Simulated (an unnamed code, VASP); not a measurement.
SiC3 in VASP and in the unnamed code

File INCAR:

```
  ALGO = Normal
  EDIFF = 1E-6
  EDIFFG = -0.04
  ENCUT = 600
  GGA = PE
  IBRION = 2
  ISIF = 3
  ISMEAR = 0
  LASPH = T
  LCHARG = F
  LREAL = F
  LWAVE = F
  NELM = 60
  NSW = 90
  PREC = Accurate
  SIGMA = 0.1
```

File KPOINTS:

```
k-points
0
Gamma
  6 6 4
```

The input POSCAR:

```
SiC3
1.0
    3.3598528600      0.0000000000      0.0000000000
    0.0000000000      3.3598528600      0.0000000000
    0.0000000000      0.0000000000      4.7515494800
Si C
1 3
Direct
    0.0000000000      0.0000000000      0.5000000000
    0.5000000000      0.5000000000      0.0000000000
    0.5000000000      0.0000000000      0.7500000000
    0.0000000000      0.5000000000      0.2500000000
```

Input for the unnamed code:

```yaml
crystal:
  lattice:
    - [3.35985286, 0.0, 0.0]
    - [0.0, 3.35985286, 0.0]
    - [0.0, 0.0, 4.75154948]
  atoms:
    - { symbol: Si, position: [0.0, 0.0, 0.5] }
    - { symbol: C, position: [0.5, 0.5, 0.0] }
    - { symbol: C, position: [0.5, 0.0, 0.75] }
    - { symbol: C, position: [0.0, 0.5, 0.25] }
basis:
  ecutwfc: 420
kpoints:
  mp_grid: { grid: [6, 6, 4] }
hamiltonian:
  xc: pbe
scf:
  occupations: { method: gaussian, width: 0.1 }
  lower_state_search: "off"
output:
  forces: true
  stress: true
  eigenvalues: true
relax:
  adjacent_minimum: "off"
  f_tol: 0.04
  max_steps: 70
  cell: { stress_tol: 0.4 }
```

Alike in both runs: task relaxation of cell and atoms; functional PBE; k mesh 6 × 6 × 4; occupations gaussian, width 0.1 eV; no spin polarisation.

|  | VASP | unnamed code |
| --- | --- | --- |
| version | VASP 6.6.1 | unnamed code |
| potentials or method | VASP PAW PBE potentials, release 64 (Si, C), cutoff 600 eV | scalar-relativistic, plane waves, PAW |
| valence electrons in the cell | 16 | 16 |

The unnamed code gave:

- gap on the k mesh at the Fermi level, each at its own relaxed structure (eV): 1.60
- relaxed volume (Å³/atom): 8.09
- relaxed cell length with the largest relative difference (Å): 4.112

Q: What did VASP give for the same quantities?

A: gap on the k mesh at the Fermi level, each at its own relaxed structure (eV): 1.60; relaxed volume (Å³/atom): 8.07; relaxed cell length with the largest relative difference (Å): 4.109.

Noted on VASP's run: the volume moved by over 15 %.

Run times:

- unnamed code: 6 s of wall time on 1 thread of an AMD EPYC 9B45 (Zen 5), started by `dft run input.yaml --threads 1 --pin off --max-ram 2560MiB --backend cpu --events-out ev --progress --plain --runs-dir out`.

Each time is that of a single run on a host shared with other jobs, which can slow it. The unnamed code's time covers its whole relaxation, of 9 steps. The unnamed code was a development build. These times show the scale of the cost.
